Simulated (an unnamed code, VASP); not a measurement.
Rh in VASP and in the unnamed code

Contents of INCAR:

```
SYSTEM = Rh
ALGO = Normal ; EDIFF = 1E-6
ENCUT = 500 ; GGA = PS
GGA_COMPAT = .FALSE. ; ISIF = 2
ISMEAR = 0 ; LASPH = .TRUE.
LCHARG = .TRUE. ; LELF = .TRUE.
LREAL = .FALSE. ; LVHAR = .TRUE.
LWAVE = .FALSE. ; NBANDS = 22
NELM = 120 ; PREC = Accurate
SIGMA = 0.15
```

The input KPOINTS:

```
k-points
0
G
  22 22 16
  0 0 0
```

File POSCAR:

```
Rh
1.0
    0.0000000000     -1.8899965797     -1.8899965797
    0.0000000000      1.8899965797     -1.8899965797
    3.7799931594      0.0000000000      0.0000000000
Rh
2
Direct
    0.4603173885      0.5396826115      0.5000000000
    0.0396826115     -0.0396826115      0.0000000000
```

Input for the unnamed code:

```yaml
crystal:
  lattice:
    - [0.0, -1.8899965797, -1.8899965797]
    - [0.0, 1.8899965797, -1.8899965797]
    - [3.7799931594, 0.0, 0.0]
  atoms:
    - { symbol: Rh, position: [0.4603173885, 0.5396826115, 0.5] }
    - { symbol: Rh, position: [0.0396826115, -0.0396826115, 0.0] }
basis:
  ecutwfc: 420
kpoints:
  mp_grid: { grid: [22, 22, 16] }
hamiltonian:
  xc: pbesol
scf:
  occupations: { method: gaussian, width: 0.15 }
output:
  forces: true
  stress: true
  eigenvalues: true
```

Change from the starting cell: mode 4 (190.4 1/cm) frozen in, largest displacement -0.150 Å.

Alike in both runs: task single point; functional PBEsol; k mesh 22 × 22 × 16; occupations gaussian, width 0.15 eV; no spin polarisation.

```csv
,VASP,unnamed code
version,VASP 6.6.1,unnamed code
potentials or method,"VASP PAW PBE potentials, release 64 (Rh_pv)","scalar-relativistic, plane waves, PAW"
plane-wave cutoff (eV),500,420
valence electrons in the cell,30,34
```

VASP gave:

- gap on the k mesh at the Fermi level (eV): none
- pressure (GPa): 6.8
- traceless stress, the component that is largest in VASP (GPa): -9.16
- rms of the force components (eV/Å): 1.255

Problem. Which values does the unnamed code return?

Solution. gap on the k mesh at the Fermi level (eV): none; pressure (GPa): 6.9; traceless stress, the component that is largest in VASP (GPa): -9.13; rms of the force components (eV/Å): 1.253.

VASP's potentials were made for PBE, not for PBEsol. Atom by atom the forces differ by 0.002 eV/Å (rms over components). A gap of «none» marks a metal or a gap that the smearing closes. VASP's potentials hold 30 valence electrons a cell and the unnamed code's 34, so a difference there can come from the potentials and not from the codes.

Cost of the runs:

- unnamed code: 18 s of wall time on 2 threads of an Arm Neoverse V2, started by `dft run input.yaml --threads 2 --pin off --max-ram 5120MiB --backend cpu --events-out ev --progress --plain --runs-dir out`.

Each time is that of a single run on a host shared with other jobs, which can slow it. A time includes anything else that the run computed. The unnamed code was a development build.
